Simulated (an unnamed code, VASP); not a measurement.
## Two plane-wave programs on Te2Mo

```xyz
6
Lattice="3.5039 0.0000 0.0000 -1.7519 3.0345 0.0000 0.0000 0.0000 24.7677" Properties=species:S:1:pos:R:3 pbc="T T T"
Te    0.0000    2.0230    4.5000
Te    0.0000    2.0230    8.1339
Te   -0.5840    4.0459   11.7639
Te   -0.5840    4.0459   15.3977
Mo    1.7519    1.0115    6.3169
Mo    1.1680    3.0345   13.5808
```

Alike in both runs: task single point; functional PBE; dispersion D3(BJ); k mesh 9 × 9 × 1; occupations gaussian, width 0.05 eV; no spin polarisation.

```csv
,VASP,unnamed code
version,VASP 6.6.1,unnamed code
potentials or method,"VASP PAW PBE potentials, release 64 (Te, Mo_sv)","scalar-relativistic, plane waves, PAW"
plane-wave cutoff (eV),520,420
valence electrons in the cell,52,92
```

|  | VASP | unnamed code | unnamed code less VASP |
| --- | --- | --- | --- |
| gap on the k mesh at the Fermi level (eV) | 1.11 | 1.11 | -0.004 |
| least direct gap on the mesh (eV) | 1.15 | 1.15 | 0.000 |
| rms of the force components (eV/Å) | 0.030 | 0.027 | -0.0033 |

VASP's potentials hold 52 valence electrons a cell and the unnamed code's 92, so a difference there can come from the potentials and not from the codes.

Spin-orbit coupling is off throughout.

Run times:

|  | VASP | unnamed code |
| --- | --- | --- |
| wall time | not given | 38 s |
| run on | 1 core | 2 threads |
| processor | Intel Xeon 6975P-C (Granite Rapids) | Arm Neoverse V2 |
| launch command | `mpirun -np 1 vasp_std > vasp.out` | `dft run input.yaml --threads 2 --pin off --max-ram 6144MiB --backend cpu --events-out ev --progress --plain --runs-dir out` |

Each run was timed once on a shared host, so it is rough. A time includes anything else that the run computed. The unnamed code was a development build.
